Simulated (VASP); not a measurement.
Write the native input for VASP 6.6.1 that does the following.

| Property | Result |
| --- | --- |
| Task | single point |
| Functional | PBEsol |
| Potentials or basis | VASP PAW PBE potentials, release 64 (Li_sv, H) |
| Cutoff | 750 eV |
| k mesh | 7 × 7 × 7 |
| Occupations | fermi-dirac, width 0.05 eV |
| Spin | no spin polarisation |
| Dipole correction | no |
| Further INCAR settings | ALGO = Normal; EDIFF = 1e-06; NBANDS = 9 |

The structure of LiH lies in POSCAR:

```
LiH
1.0
    0.0000000000      2.0367500000      2.0367500000
    2.0367500000      0.0000000000      2.0367500000
    2.0367500000      2.0367500000      0.0000000000
Li H
1 1
Direct
    0.0572110000      0.0026750000     -0.0017220000
    0.4391680000      0.4978520000      0.5223240000
```

These files were run (other wordings do the same):

INCAR

```
PREC = Accurate ; ENCUT = 750
EDIFF = 1E-6 ; ISMEAR = -1
SIGMA = 0.05 ; LREAL = F
LASPH = T ; NELM = 120
ALGO = Normal ; ISIF = 2
LWAVE = F ; LCHARG = F
GGA = PS ; NBANDS = 9
GGA_COMPAT = F
```

KPOINTS

```
Automatic mesh
0
Gamma
  7 7 7
```

Potentials or basis: VASP PAW PBE potentials, release 64 (Li_sv, H).

Run with:

```console
$ cat potpaw_PBE.64/Li_sv/POTCAR potpaw_PBE.64/H/POTCAR > POTCAR
$ mpirun -np 1 vasp_std > vasp.out
```

Results of the run:

The pressure is -1.0 GPa and the largest force is 0.377 eV/Å. The band gap on the k mesh is 3.30 eV.

Caveat: the PAW data sets were made with another functional, which shifts forces and pressure a little.

It took 57 s on 1 thread of Intel Xeon 8259CL (shared host), peak memory 0.17 GiB.
